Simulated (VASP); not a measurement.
**TiCo2: single point with PBEsol**

The system is TiCo2.

```
Ti Co
1.0
     0.00000    3.30243    3.30243
     3.30243    0.00000    3.30243
     3.30243    3.30243    0.00000
Ti Co
2 4
Direct
  0.50000 0.50000 0.50000
  0.75000 0.75000 0.75000
  0.12500 0.12500 0.12500
  0.62500 0.12500 0.12500
  0.12500 0.12500 0.62500
  0.12500 0.62500 0.12500
```

```yaml
Program: VASP 6.6.1
Task: single point
Functional: PBEsol
Potentials_or_basis: VASP PAW PBE potentials, release 64 (Ti_sv, Co)
Cutoff: 550 eV
k_mesh: 10 × 10 × 10
Occupations: fermi-dirac, width 0.15 eV
Spin: no spin polarisation
Dipole_correction: no
Second_try: not_converged
Further_INCAR_settings: ALGO = All; EDIFF = 1e-06; NBANDS = 39
```

```json
{"Pressure": "-4.9 GPa", "Band gap on the k mesh": "zero (bands 30 and 31 overlap by 0.81 eV)"}
```

Levels at points of the mesh, in eV from the Fermi level:
```tsv
k point	band 28	band 29	band 30	band 31	band 32	band 33
(0.00, 0.00, 0.00)	-0.62	-0.55	-0.55	-0.55	0.82	0.82
(0.50, 0.00, 0.00)	-0.37	-0.37	0.17	0.17	0.59	0.59
(0.50, 0.50, 0.00)	-0.55	-0.51	-0.51	-0.01	-0.01	0.93
```

It took 87 s on 4 MPI ranks on Intel(R) Xeon(R) Platinum 8559C (Emerald Rapids), with other jobs on the host, peak memory 0.39 GiB a rank.

Caveat: the cell stands under tension; the PAW data sets were made with another functional, which shifts forces and pressure a little; the run has no spin polarisation. Spin polarisation is off, so any magnetic state and its effect on volume and gap are missing.
